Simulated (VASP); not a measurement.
# CaS (Fm-3m) in VASP: a series of runs

CaS is run at these levels: r2SCAN; tasks: phonons.

All numbers are computed with VASP 6.6.1; they aren't measurements. Logs are shortened: lines on timing, memory, paths and dates and some standing lists are left out, and cuts for length are marked.

### 1 The cell of the first run

It takes space group Fm-3m (No. 225, cubic). Conventional cell: a = 5.379 Å, b = 5.379 Å, c = 5.379 Å, α = 90.00°, β = 90.00°, γ = 90.00°. Ca (site symmetry m-3m) has 6 S at 2.69 Å within 3.5 Å. S (site symmetry m-3m) has 6 Ca at 2.69 Å within 3.5 Å.

### 2 Phonons, r2SCAN

Contents of INCAR:

```
PREC = Accurate
ENCUT = 550
EDIFF = 1E-8
ISMEAR = 0
SIGMA = 0.01
LREAL = F
LASPH = T
NELM = 120
ALGO = Normal
ISIF = 2
LWAVE = F
LCHARG = F
METAGGA = R2SCAN
LMIXTAU = T
NBANDS = 15
IBRION = 6
NFREE = 2
POTIM = 0.015
NSW = 1
GGA_COMPAT = F
```

Contents of KPOINTS:

```
Automatic mesh
0
Gamma
  8 8 8
```

Contents of POSCAR:

```
CaS
1.0
    2.6896950033      2.6896950033      0.0000000000
   -2.6896950033      2.6896950033      0.0000000000
    0.0000000000      2.6896950033      2.6896950033
Ca S
1 1
Direct
    0.0000000000      0.0000000000      0.0000000000
    0.5000000000      0.5000000000      0.0000000000
```

Potentials or basis: VASP PAW PBE potentials, release 64 (Ca_sv, S).

Run with:

```sh
cat potpaw_PBE.64/Ca_sv/POTCAR potpaw_PBE.64/S/POTCAR > POTCAR
mpirun -np 1 vasp_std > vasp.out
```

OUTCAR:

```text
PREC = Accurate
   ENCUT = 550
   EDIFF = 1E-8
   ISMEAR = 0
   LREAL = F
   LASPH = T
   NELM = 120
   ISIF = 2
   METAGGA = R2SCAN
   IBRION = 6
   NFREE = 2
   POTIM = 0.015
   NSW = 1

 ion  position               nearest neighbor table
   1  0.000  0.000  0.000-   2 2.69   2 2.69   2 2.69   2 2.69   2 2.69   2 2.69
   2  0.500  0.500  0.000-   1 2.69   1 2.69   1 2.69   1 2.69   1 2.69   1 2.69

  LATTYP: Found a face centered cubic cell.
 ALAT       =     5.3793900066

  Lattice vectors:

 A1 = (   0.0000000000,   2.6896950033,   2.6896950033)
 A2 = (   2.6896950033,   0.0000000000,   2.6896950033)
 A3 = (   2.6896950033,   2.6896950033,   0.0000000000)

Analysis of symmetry for initial positions (statically):
=====================================================================
 Subroutine PRICEL returns:
 Original cell was already a primitive cell.

 Routine SETGRP: Setting up the symmetry group for a
 face centered cubic supercell.

 Subroutine GETGRP returns: Found 48 space group operations
 (whereof 48 operations were pure point group operations)
 out of a pool of 48 trial point group operations.

The static configuration has the point symmetry O_h .

Analysis of symmetry for dynamics (positions and initial velocities):
=====================================================================
 Subroutine PRICEL returns:
 Original cell was already a primitive cell.

 Routine SETGRP: Setting up the symmetry group for a
 face centered cubic supercell.

 Subroutine GETGRP returns: Found 48 space group operations
 (whereof 48 operations were pure point group operations)
 out of a pool of 48 trial point group operations.

The dynamic configuration has the point symmetry O_h .

 Subroutine INISYM returns: Found 48 space group operations
 (whereof 48 operations are pure point group operations),
 and found     1 'primitive' translations

----------------------------------------------------------------------------------------

                                     Primitive cell

  volume of cell :      38.9170

  direct lattice vectors                    reciprocal lattice vectors
     2.689695003  2.689695003  0.000000000     0.185894683  0.185894683 -0.185894683
    -2.689695003  2.689695003  0.000000000    -0.185894683  0.185894683 -0.185894683
     0.000000000  2.689695003  2.689695003     0.000000000  0.000000000  0.371789366

  length of vectors
     3.803803152  3.803803152  3.803803152     0.321979036  0.321979036  0.371789366

  position of ions in fractional coordinates (direct lattice)
     0.000000000  0.000000000  0.000000000
     0.500000000  0.500000000  0.000000000

  ion indices of the primitive-cell ions
   primitive index   ion index
                 1           1
                 2           2

----------------------------------------------------------------------------------------

 KPOINTS: Automatic mesh

Automatic generation of k-mesh.
 Grid dimensions read from file:
 generate k-points for:    8    8    8

 Generating k-lattice:

  Cartesian coordinates                     Fractional coordinates (reciprocal lattice)
     0.023236835  0.023236835 -0.023236835     0.125000000  0.000000000  0.000000000
    -0.023236835  0.023236835 -0.023236835     0.000000000  0.125000000  0.000000000
     0.000000000  0.000000000  0.046473671     0.000000000  0.000000000  0.125000000

  Length of vectors
[... 58 lines left out ...]
   NSW    =     61    number of steps for IOM
   IBRION =      6    ionic relax: 0-MD 1-quasi-New 2-CG
   NFREE  =      2    steps in history (QN), initial steepest desc. (CG)
   ISIF   =      2    stress and relaxation
   ISYM   =      2    0-nonsym 1-usesym 2-fastsym
   POTIM  = 0.0150    time-step for ionic-motion
   TEBEG  =    0.0;   TEEND  =   0.0 temperature during run
   PSTRESS=    0.0 pullay stress
   NELECT =      16.0000    total number of electrons
   NUPDOWN=      -1.0000    fix difference up-down
   EMIN   =  10.00;   EMAX   =-10.00  energy-range for DOS
   EFERMI =   0.00;   METHOD = LEGACY
   ISMEAR =     0;   SIGMA  =   0.01  broadening in eV -4-tet -1-fermi 0-gaus
   EFERMI_NEDOS =   21; number of points for ismear=-14 and -15
   IALGO  =     38    algorithm
   IMIX   =      4    mixing-type and parameters
     AMIX     =   0.40;   BMIX     =  1.00
     AMIX_MAG =   1.60;   BMIX_MAG =  1.00
  volume/ion in A,a.u.               =      19.46       131.31
  Fermi-wavevector in a.u.,A,eV,Ry     =   1.217312  2.300386 20.161762  1.481848
  Thomas-Fermi vector in A             =   2.352636
   LORBIT       =      0    0 simple, 1 ext, 2 COOP (PROOUT), +10 PAW based schemes
   METAGGA = R2SCAN    functional components
   LHFCALC =     F    Hartree Fock is set to
   AEXX    =    0.0000 exact exchange contribution
   IVDW    =     0    specifies the selected vdW correction
   LEPSILON=     F    determine dielectric tensor
   LRPA    =     F    only Hartree local field effects (RPA)
 finite differences with symmetry
 non-spin polarized calculation
 Gauss-broadening in eV      SIGMA  =   0.01
  energy-cutoff  :      550.00
  volume of cell :       38.92
 maximum number of plane-waves:      1158
 NGX is ok and might be reduce to    30

--------------------------------------- Ionic step        1  -------------------------------------------

 number of electron      16.0000001 magnetization

 Free energy of the ion-electron system (eV)
  ---------------------------------------------------
  ext. energy  EPLUGINS =         0.00000000
  ---------------------------------------------------
  free energy    TOTEN  =       -19.62670717 eV

  energy without entropy =      -19.62670717  energy(sigma->0) =      -19.62670717

------------------------ aborting loop because EDIFF is reached ----------------------------------------

  FORCE on cell =-STRESS in cart. coord.  units (eV):
  Direction    XX          YY          ZZ          XY          YZ          ZX
  --------------------------------------------------------------------------------------
  -------------------------------------------------------------------------------------
  Total        3.7781864      3.7781864      3.7781864      0.0000000      0.0000000     -0.0000000
  in kB      155.5445707    155.5445707    155.5445707      0.0000000      0.0000000     -0.0000000
  external PRESSURE =     155.5445707 kB  Pullay stress =       0.0000000 kB
[... 131 lines left out ...]
--------------------------------------- Ionic step        5  -------------------------------------------

 number of electron      16.0000000 magnetization

 Free energy of the ion-electron system (eV)
  ---------------------------------------------------
  ext. energy  EPLUGINS =         0.00000000
  ---------------------------------------------------
  free energy    TOTEN  =       -19.62594645 eV

  energy without entropy =      -19.62594645  energy(sigma->0) =      -19.62594645

 E-fermi :   3.8975     XC(G=0): -10.5941

 val. band max:        3.8380063658   @ k =   0.0000   0.0000   0.0000
 cond. band min:       6.1349121737   @ k =   0.5000   0.5000   0.0000
 fundamental gap:      2.2969058079
 Fermi energy:         3.8974933090

 k-point     1 :       0.0000    0.0000    0.0000
  band No.  band energies     occupation
      1     -36.3313      2.00000
      2     -16.4529      2.00000
      3     -16.4527      2.00000
      4     -16.4527      2.00000
      5      -8.5987      2.00000
      6       3.8379      2.00000
      7       3.8380      2.00000
      8       3.8380      2.00000
      9       8.3801      0.00000
     10       8.3808      0.00000
     11       8.3808      0.00000
     12       9.1683      0.00000
     13       9.1696      0.00000
     14      10.0216      0.00000
[... 401 lines left out ...]
      2     -16.7510      2.00000
      3     -16.5518      2.00000
      4     -16.5032      2.00000
      5      -7.4211      2.00000
      6       0.6531      2.00000
      7       1.9648      2.00000
      8       2.3059      2.00000
      9       9.5692      0.00000
     10       9.9608      0.00000
     11      11.4890      0.00000
     12      12.0453      0.00000
     13      12.2730      0.00000
     14      13.2850      0.00000
     15      15.1874      0.00000

 [... further k-points ...]
[... 5 lines left out ...]
  --------------------------------------------------------------------------------------
  -------------------------------------------------------------------------------------
  Total        3.7862040      3.7771186      3.7771186     -0.0000000     -0.0000000     -0.0000000
  in kB      155.8746507    155.5006104    155.5006104     -0.0000000     -0.0000000     -0.0000000
  external PRESSURE =     155.6252905 kB  Pullay stress =       0.0000000 kB
[... 17 lines left out ...]
  FREE ENERGIE OF THE ION-ELECTRON SYSTEM (eV)
  ---------------------------------------------------
  free  energy   TOTEN  =       -19.6259464460 eV

  energy  without entropy=      -19.6259464460  energy(sigma->0) =      -19.62594645

 INTERNAL STRAIN TENSORS FROM DISPLACED ATOMS
 ============================================

 INTERNAL STRAIN TENSOR FOR ION    1 for displacements in x,y,z  (eV/Angst):
          X           Y           Z          XY          YZ          ZX
  --------------------------------------------------------------------------------
  x     0.00000     0.00000     0.00000     0.00000     0.00000     0.00000
  y     0.00000     0.00000     0.00000     0.00000     0.00000     0.00000
  z     0.00000     0.00000     0.00000     0.00000     0.00000     0.00000

 INTERNAL STRAIN TENSOR FOR ION    2 for displacements in x,y,z  (eV/Angst):
          X           Y           Z          XY          YZ          ZX
  --------------------------------------------------------------------------------
  x     0.00000     0.00000     0.00000     0.00000     0.00000     0.00000
  y     0.00000     0.00000     0.00000     0.00000     0.00000     0.00000
  z     0.00000     0.00000     0.00000     0.00000     0.00000     0.00000

 Eigenvectors and eigenvalues of the dynamical matrix
 ----------------------------------------------------

   1 f  =    9.611360 THz    60.389958 2PiTHz  320.600470 cm-1    39.749374 meV
             X         Y         Z           dx          dy          dz
      0.000000  0.000000  0.000000     0.666993    0.000000   -0.000000
      0.000000  2.689695  0.000000    -0.745064   -0.000000    0.000000
[... 21 lines left out ...]
   6 f/i=    0.003946 THz     0.024794 2PiTHz    0.131627 cm-1     0.016320 meV
             X         Y         Z           dx          dy          dz
      0.000000  0.000000  0.000000     0.000000   -0.000000    0.745064
      0.000000  2.689695  0.000000     0.000000    0.000000    0.666993

 ELASTIC MODULI CONTR FROM IONIC RELAXATION (kBar)
 Direction    XX          YY          ZZ          XY          YZ          ZX
 --------------------------------------------------------------------------------
 XX           0.0000      0.0000      0.0000      0.0000      0.0000      0.0000
 YY           0.0000      0.0000      0.0000      0.0000      0.0000      0.0000
 ZZ           0.0000      0.0000      0.0000      0.0000      0.0000      0.0000
 XY           0.0000      0.0000      0.0000      0.0000      0.0000      0.0000
 YZ           0.0000      0.0000      0.0000      0.0000      0.0000      0.0000
 ZX           0.0000      0.0000      0.0000      0.0000      0.0000      0.0000
 --------------------------------------------------------------------------------
```

It took 11 min on 1 thread of Intel Xeon Platinum 8259CL at 2.50GHz (Skylake/Cascade Lake), shared host; peak memory 0.22 GiB.

What came out:

```
Highest phonon frequency at Γ, LO-TO splitting left out : 321 cm⁻¹
```

Phonon frequencies in cm⁻¹ (negative: imaginary):
```csv
q point,frequencies
"(0.000, 0.000, 0.000)",0 0 0 321 321 321
```

Caveat: the cell stands under pressure or tension, which shifts response properties; the PAW data sets were made with another functional, which shifts forces and pressure a little.

### 3 Phonons, r2SCAN

This run uses another cell than the first one, of 20.37 Å³/atom.

Contents of INCAR:

```
PREC     = Accurate       # precision mode
ENCUT    = 550            # plane-wave cutoff, eV
EDIFF    = 1E-8           # SCF threshold, eV
ISMEAR   = 0              # smearing method
SIGMA    = 0.01           # smearing width, eV
LREAL    = False          # projectors in reciprocal space
LASPH    = True           # aspherical terms in the spheres
NELM     = 120            # most SCF steps
ALGO     = Normal         # electronic algorithm
ISIF     = 2              # what is computed and relaxed
LWAVE    = False          # write WAVECAR
LCHARG   = False          # write CHGCAR
METAGGA  = R2SCAN         # meta-GGA
LMIXTAU  = True         
IBRION   = 6              # ionic algorithm
NFREE    = 2            
POTIM    = 0.015          # step
NSW      = 1              # ionic steps
GGA_COMPAT= False
```

KPOINTS is that of step 2.

Contents of POSCAR:

```
CaS
1.0
    2.7311659312      2.7311659312      0.0000000000
   -2.7311659312      2.7311659312      0.0000000000
    0.0000000000      2.7311659312      2.7311659312
Ca S
1 1
Direct
    0.0000000000      0.0000000000      0.0000000000
    0.5000000000      0.5000000000      0.0000000000
```

Potentials or basis: VASP PAW PBE potentials, release 64 (Ca_sv, S).

Run with:

```sh
cat potpaw_PBE.64/Ca_sv/POTCAR potpaw_PBE.64/S/POTCAR > POTCAR
mpirun -np 1 vasp_std > vasp.out
```

OUTCAR:

```text
PREC = Accurate
   ENCUT = 550
   EDIFF = 1E-8
   ISMEAR = 0
   LREAL = False
   LASPH = True
   NELM = 120
   ISIF = 2
   METAGGA = R2SCAN
   IBRION = 6
   NFREE = 2
   POTIM = 0.015
   NSW = 1

 ion  position               nearest neighbor table
   1  0.000  0.000  0.000-   2 2.73   2 2.73   2 2.73   2 2.73   2 2.73   2 2.73
   2  0.500  0.500  0.000-   1 2.73   1 2.73   1 2.73   1 2.73   1 2.73   1 2.73

  LATTYP: Found a face centered cubic cell.
[... 745 lines left out ...]
  x     0.00000     0.00000     0.00000     0.00000     0.00000     0.00000
  y     0.00000     0.00000     0.00000     0.00000     0.00000     0.00000
  z     0.00000     0.00000     0.00000     0.00000     0.00000     0.00000

 INTERNAL STRAIN TENSOR FOR ION    2 for displacements in x,y,z  (eV/Angst):
          X           Y           Z          XY          YZ          ZX
  --------------------------------------------------------------------------------
  x     0.00000     0.00000     0.00000     0.00000     0.00000     0.00000
  y     0.00000     0.00000     0.00000     0.00000     0.00000     0.00000
  z     0.00000     0.00000     0.00000     0.00000     0.00000     0.00000

 Eigenvectors and eigenvalues of the dynamical matrix
 ----------------------------------------------------

   1 f  =    8.899952 THz    55.920045 2PiTHz  296.870429 cm-1    36.807226 meV
             X         Y         Z           dx          dy          dz
      0.000000  0.000000  0.000000     0.667232    0.000000    0.000000
      0.000000  2.731166  0.000000    -0.744850   -0.000000    0.000000
[... 21 lines left out ...]
   6 f/i=    0.006504 THz     0.040868 2PiTHz    0.216960 cm-1     0.026900 meV
             X         Y         Z           dx          dy          dz
      0.000000  0.000000  0.000000    -0.744850    0.000000    0.000000
      0.000000  2.731166  0.000000    -0.667232   -0.000000    0.000000

 ELASTIC MODULI CONTR FROM IONIC RELAXATION (kBar)
 Direction    XX          YY          ZZ          XY          YZ          ZX
 --------------------------------------------------------------------------------
 XX           0.0000      0.0000      0.0000      0.0000      0.0000      0.0000
 YY           0.0000      0.0000      0.0000      0.0000      0.0000      0.0000
 ZZ           0.0000      0.0000      0.0000      0.0000      0.0000      0.0000
 XY           0.0000      0.0000      0.0000      0.0000      0.0000      0.0000
 YZ           0.0000      0.0000      0.0000      0.0000      0.0000      0.0000
 ZX           0.0000      0.0000      0.0000      0.0000      0.0000      0.0000
 --------------------------------------------------------------------------------
```

OSZICAR:

```text
N       E                     dE             d eps       ncg     rms          rms(c)
DAV:   1     0.106093989746E+03    0.10609E+03   -0.84964E+03   696   0.137E+03
DAV:   2    -0.168477372095E+02   -0.12294E+03   -0.11727E+03   760   0.311E+02
DAV:   3    -0.226971456137E+02   -0.58494E+01   -0.57734E+01   884   0.652E+01
[... 78 lines left out ...]
DAV:   9    -0.197740612579E+02   -0.13411E-05   -0.10999E-06  1672   0.124E-02    0.278E-03
DAV:  10    -0.197740615662E+02   -0.30831E-06   -0.13920E-07  1704   0.403E-03    0.338E-04
DAV:  11    -0.197740615372E+02    0.28990E-07   -0.59002E-09  1288   0.883E-04    0.364E-04
DAV:  12    -0.197740616162E+02   -0.79017E-07   -0.17417E-08  1440   0.142E-03    0.144E-04
DAV:  13    -0.197740615939E+02    0.22390E-07   -0.44747E-09   928   0.751E-04    0.240E-04
DAV:  14    -0.197740615957E+02   -0.18943E-08   -0.40778E-10   916   0.204E-04
   5 F= -.19774062E+02 E0= -.19774062E+02  d E =-.167998E-15
```

It took 10 min on 1 thread of Intel Xeon Platinum 8259CL at 2.50GHz (Skylake/Cascade Lake), shared host; peak memory 0.22 GiB.

What came out:

```
Highest phonon frequency at Γ, LO-TO splitting left out : 297 cm⁻¹
```

Phonon frequencies in cm⁻¹ (negative: imaginary):
```
              q point        frequencies
(0.000, 0.000, 0.000)  0 0 0 297 297 297
```

Caveat: the cell stands under pressure or tension, which shifts response properties; the PAW data sets were made with another functional, which shifts forces and pressure a little.

[end of part 1 of 2]
